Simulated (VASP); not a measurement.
The system is B2AsN.

```
N B As
1.0
     2.98865    0.00000    0.00000
     0.00000    2.98865    0.00000
     0.00000    0.00000    4.27447
N B As
1 2 1
Direct
  0.00000 0.00000 0.00000
  0.00000 0.50000 0.80135
  0.50000 0.00000 0.19865
  0.50000 0.50000 0.50000
```

Base run:

```yaml
Program: VASP 6.6.1
Functional: PBE
Potentials_or_basis: VASP PAW PBE potentials, release 64 (N, B, As)
Cutoff: 600 eV
k_mesh: 6 × 6 × 6
Occupations: fermi-dirac, width 0.02 eV
Spin: no spin polarisation
```

Its results: band gap on the k mesh zero (filled and empty bands touch); pressure 3.5 GPa; largest force 0.371 eV/Å.

The run is repeated on the same cell with these changes: functional from PBE to r2SCAN; cutoff from 600 eV to 660 eV. What comes out?

Band gap on the k mesh 0.17 eV; pressure 0.9 GPa; largest force 0.056 eV/Å.

Caveats: semilocal functionals underestimate gaps, and a narrow one can read as zero; the cell stands under pressure (at least some runs); the PAW data sets were made with another functional, which shifts forces and pressure a little (at least some runs).

A k mesh can miss the band edges.

Wall time of the runs with 4 atoms in the input: PBE single point, 21 s; r2SCAN single point, 1.7 min. They ran on one MPI rank of Intel Xeon (Emerald Rapids). Launch command: `mpirun -np 1 vasp_std > vasp.out`. Each time covers all that its run computed. The hosts were shared with other jobs.
